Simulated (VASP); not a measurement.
**CoH4: single point with PBE**

The system is CoH4.

```
Co H
1.0
     4.92594    0.00000    0.00000
     0.00000    4.92594    0.00000
     0.00000    0.00000    2.27324
Co H
1 4
Cartesian
  2.4630 2.4630 1.1366
  3.2916 3.2916 0.0000
  1.6344 1.6344 0.0000
  1.6344 3.2916 0.0000
  3.2916 1.6344 0.0000
```

The cell was generated, and may not be a known phase.

| Quantity | Value |
| --- | --- |
| Program | VASP 6.6.1 |
| Task | single point |
| Functional | PBE |
| Potentials or basis | VASP PAW PBE potentials, release 64 (Co, H) |
| Cutoff | 520 eV |
| k mesh | 6 × 6 × 14 |
| Occupations | gaussian, width 0.1 eV |
| Spin | no spin polarisation |
| Dipole correction | no |
| Further INCAR settings | ALGO = Normal; EDIFF = 1e-07; NBANDS = 14 |

```json
{
 "Pressure": "-0.2 GPa",
 "Largest force": "0.007 eV/Å",
 "Band gap on the k mesh": "zero (an odd number of electrons rules out a gap without spin polarisation)"
}
```

Forces in eV/Å, atoms in the order of the input:
```
Co   0.000  0.000  0.000
H   -0.005 -0.005  0.000
H    0.005  0.005  0.000
H    0.005 -0.005  0.000
H   -0.005  0.005  0.000
```

Stress tensor (GPa, compression positive):
```
-0.16  0.00  0.00
 0.00 -0.16  0.00
 0.00  0.00 -0.25
```

Levels at points of the mesh, in eV from the Fermi level:
| k point | band 2 | band 3 | band 4 | band 5 | band 6 | band 7 | band 8 | band 9 | band 10 | band 11 |
| --- | --- | --- | --- | --- | --- | --- | --- | --- | --- | --- |
| (0.00, 0.00, 0.00) | -3.80 | -3.80 | -3.25 | -2.99 | -1.42 | -0.46 | -0.46 | 4.69 | 5.09 | 6.16 |
| (0.50, 0.00, 0.00) | -4.50 | -3.66 | -3.36 | -2.83 | -1.31 | -0.46 | -0.46 | 4.32 | 6.27 | 6.27 |
| (0.50, 0.50, 0.00) | -4.29 | -4.29 | -3.53 | -2.68 | -1.22 | -0.46 | -0.46 | 2.97 | 8.53 | 8.53 |
| (0.00, 0.00, 0.50) | -5.58 | -5.29 | -0.85 | -0.55 | -0.52 | 4.22 | 5.05 | 5.05 | 5.28 | 8.95 |
| (0.50, 0.00, 0.50) | -5.56 | -5.19 | -0.86 | -0.54 | -0.45 | 3.93 | 4.39 | 5.24 | 5.85 | 7.01 |
| (0.50, 0.50, 0.50) | -5.63 | -5.09 | -0.87 | -0.51 | -0.41 | 3.52 | 4.67 | 4.67 | 6.42 | 7.51 |

Run time: 73 s on 1 thread of Intel Xeon 8259CL, on a shared host, peak memory 0.21 GiB.

Caveat: the run has no spin polarisation. Spin polarisation is off, so any magnetic state and its effect on volume and gap are missing.
